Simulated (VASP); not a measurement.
A run of VASP 6.6.1 is set up as follows.

File INCAR:

```
SYSTEM = BTe
PREC = Accurate ; ENCUT = 600
EDIFF = 1E-6 ; ISMEAR = 0
SIGMA = 0.1 ; LREAL = .FALSE.
LASPH = .TRUE. ; NELM = 100
ALGO = Normal ; ISIF = 3
LWAVE = .FALSE. ; LCHARG = .FALSE.
GGA = PE ; IBRION = 2
NSW = 100 ; EDIFFG = -0.005
```

The input KPOINTS:

```
regular mesh
0
G
  15 15 8
  0 0 0
```

POSCAR

```
BTe
1.0
    3.5197197990      0.0000000000      0.0000000000
   -1.7598598995      3.0481667601      0.0000000000
    0.0000000000      0.0000000000      6.2743859532
B Te
2 2
Direct
    0.0000000000      0.0000000000      0.0000000000
    0.0000000000      0.0000000000      0.5000000000
    0.3333333333      0.6666666667      0.2500000000
    0.6666666667      0.3333333333      0.7500000000
```

Potentials or basis: VASP PAW PBE potentials, release 64 (B, Te).

The run is started by

```console
$ cat potpaw_PBE.64/B/POTCAR potpaw_PBE.64/Te/POTCAR > POTCAR
$ mpirun -np 1 vasp_std > vasp.out
```

**Question.** What does it give for the relaxed cell?

**Answer.** a = 3.535 Å, b = 3.535 Å, c = 6.244 Å, α = 90.00°, β = 90.00°, γ = 120.00°.

**Question.** Predict the relaxed volume.

**Answer.** 16.89 Å³/atom.

**Question.** What does it give for the band gap on the k mesh?

**Answer.** Zero (bands 9 and 10 overlap by 4.29 eV).

**Question.** What does it give for the space group after relaxing (to 0.1 Å)?

**Answer.** P6_3/mmc (No. 194).

Step by step:
```csv
step,energy change (eV),largest force (eV/Å),pressure (GPa),volume (Å³)
1,0.0000,0.0000,0.17,67.32
2,-0.0020,0.0000,0.07,67.48
3,-0.0021,0.0000,0.06,67.51
4,-0.0021,0.0000,0.06,67.51
5,-0.0021,0.0000,-0.03,67.58
```

Caveat: spin-orbit coupling is left out, which moves the levels of the heavy elements.

Cost: the PBE cell relaxation behind this (4 atoms in its input) took 3 min (wall time) on one MPI rank of Intel Xeon 6975P-C (Granite Rapids). The host was shared with other jobs.
